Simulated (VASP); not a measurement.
Input of a VASP 6.6.1 run:

INCAR

```
  ALGO = Normal
  EDIFF = 1E-6
  ENCUT = 500
  GGA = PE
  GGA_COMPAT = False
  ISIF = 2
  ISMEAR = 0
  LASPH = True
  LCHARG = False
  LREAL = False
  LWAVE = False
  NBANDS = 41
  NELM = 120
  PREC = Accurate
  SIGMA = 0.02
```

KPOINTS

```
k-points
0
Gamma
  12 12 2
```

The input POSCAR:

```
Ga2TeS5
1.0
    3.6831957623      0.0000000000      0.0000000000
   -1.8415978812      3.1897410973      0.0000000000
    0.0000000000      0.0000000000     15.0263524417
Ga Te S
2 1 5
Direct
    0.3333333333      0.6666666667      0.3147343298
    0.6666666667      0.3333333333      0.0669275888
    0.3333333333      0.6666666667      0.6876923630
    0.6666666667      0.3333333333      0.3818093063
    0.3333333333      0.6666666667      0.1667803839
    0.0000000000      0.0000000000     -0.0083589343
    0.0000000000      0.0000000000      0.5808137025
    0.6666666667      0.3333333333      0.7936012601
```

Potentials or basis: VASP PAW PBE potentials, release 64 (Ga_d, Te, S).

Launch:

```sh
$ cat potpaw_PBE.64/Ga_d/POTCAR potpaw_PBE.64/Te/POTCAR potpaw_PBE.64/S/POTCAR > POTCAR
$ mpirun -np 1 vasp_std > vasp.out
```

Estimate the largest force.

0.025 eV/Å.

What does it give for the band gap on the k mesh?

0.73 eV (least direct gap 1.04 eV).

Estimate the pressure.

1.7 GPa.

Forces on the atoms (eV/Å):
```
Ga   0.000  0.000 -0.020
Ga   0.000  0.000 -0.007
Te   0.000  0.000  0.000
S    0.000  0.000  0.005
S    0.000  0.000  0.025
S    0.000  0.000 -0.003
S    0.000  0.000  0.023
S    0.000  0.000 -0.022
```

Caveat: spin-orbit coupling is left out, which moves the levels of the heavy elements; this functional lacks dispersion, which binds layers or chains, so the pressure and a relaxed spacing across them are unreliable. A k mesh can miss the band edges.

Cost: the PBE single point behind this (8 atoms in its input) took 6.1 min on one MPI rank of virtual AMD Turin. The host was shared with other jobs.
